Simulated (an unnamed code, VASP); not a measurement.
# Two plane-wave programs on Ga4TeO

File INCAR:

```
SYSTEM = Ga4TeO
PREC = Accurate
ENCUT = 520
EDIFF = 1E-6
ISMEAR = 0
SIGMA = 0.1
LREAL = .FALSE.
LASPH = .TRUE.
NELM = 100
ALGO = Fast
ISIF = 2
LWAVE = .FALSE.
LCHARG = .FALSE.
GGA = PE
NBANDS = 41
```

Contents of KPOINTS:

```
Automatic mesh
0
G
  4 4 4
  0 0 0
```

File POSCAR:

```
Ga4TeO
1.0
    3.9170944300      0.0000000000      0.0000000000
    0.0000000000      3.9170944300      0.0000000000
    0.0000000000      0.0000000000      6.7931233000
Ga Te O
4 1 1
Direct
    0.0000000000      0.0000000000      0.7185918700
    0.0000000000      0.0000000000      0.2814081300
    0.5000000000      0.0000000000      0.0000000000
    0.0000000000      0.5000000000      0.0000000000
    0.5000000000      0.5000000000      0.5000000000
    0.0000000000      0.0000000000      0.0000000000
```

Input for the unnamed code:

```yaml
crystal:
  lattice:
    - [3.91709443, 0.0, 0.0]
    - [0.0, 3.91709443, 0.0]
    - [0.0, 0.0, 6.7931233]
  atoms:
    - { symbol: Ga, position: [0.0, 0.0, 0.71859187] }
    - { symbol: Ga, position: [0.0, 0.0, 0.28140813] }
    - { symbol: Ga, position: [0.5, 0.0, 0.0] }
    - { symbol: Ga, position: [0.0, 0.5, 0.0] }
    - { symbol: Te, position: [0.5, 0.5, 0.5] }
    - { symbol: O, position: [0.0, 0.0, 0.0] }
basis:
  ecutwfc: 420
kpoints:
  mp_grid: { grid: [4, 4, 4] }
hamiltonian:
  xc: pbe
scf:
  occupations: { method: gaussian, width: 0.1 }
  lower_state_search: "off"
output:
  forces: true
  stress: true
  eigenvalues: true
```

Change from the starting cell: species swapped into the AlTlF4 type (P4/mmm, No. 123).

Alike in both runs: task single point; functional PBE; k mesh 4 × 4 × 4; occupations gaussian, width 0.1 eV; no spin polarisation.

|  | VASP | unnamed code |
| --- | --- | --- |
| version | VASP 6.6.1 | unnamed code |
| potentials or method | VASP PAW PBE potentials, release 64 (Ga_d, Te, O) | scalar-relativistic, plane waves, PAW |
| plane-wave cutoff (eV) | 520 | 420 |
| valence electrons in the cell | 64 | 74 |

```tsv
	VASP	unnamed code	unnamed code less VASP
gap on the k mesh at the Fermi level (eV)	none	none	-
pressure (GPa)	25.3	25.0	-0.34
traceless stress, the component that is largest in VASP (GPa)	-2.54	-2.56	-0.027
rms of the force components (eV/Å)	1.435	1.410	-0.0245
```

Atom by atom the forces differ by 0.024 eV/Å (rms over components). A gap of «none» marks a metal or a gap that the smearing closes. VASP's potentials hold 64 valence electrons a cell and the unnamed code's 74, so a difference there can come from the potentials and not from the codes.

The k mesh is coarse, so the values compare programs but aren't converged. Spin-orbit coupling is off throughout.

How long it took:

|  | unnamed code | VASP |
| --- | --- | --- |
| wall time | 7.7 s | not given |
| run on | 1 thread | 1 core |
| processor | Arm Neoverse V1 | virtual AMD Turin |
| launch command | `dft run input.yaml --threads 1 --pin off --max-ram 2560MiB --backend cpu --events-out ev --progress --plain --runs-dir out` | `mpirun -np 1 vasp_std > vasp.out` |

Each time is that of a single run on a host shared with other jobs, which can slow it. A run may also have computed things that aren't shown. The unnamed code was a development build. These times show the scale of the cost.
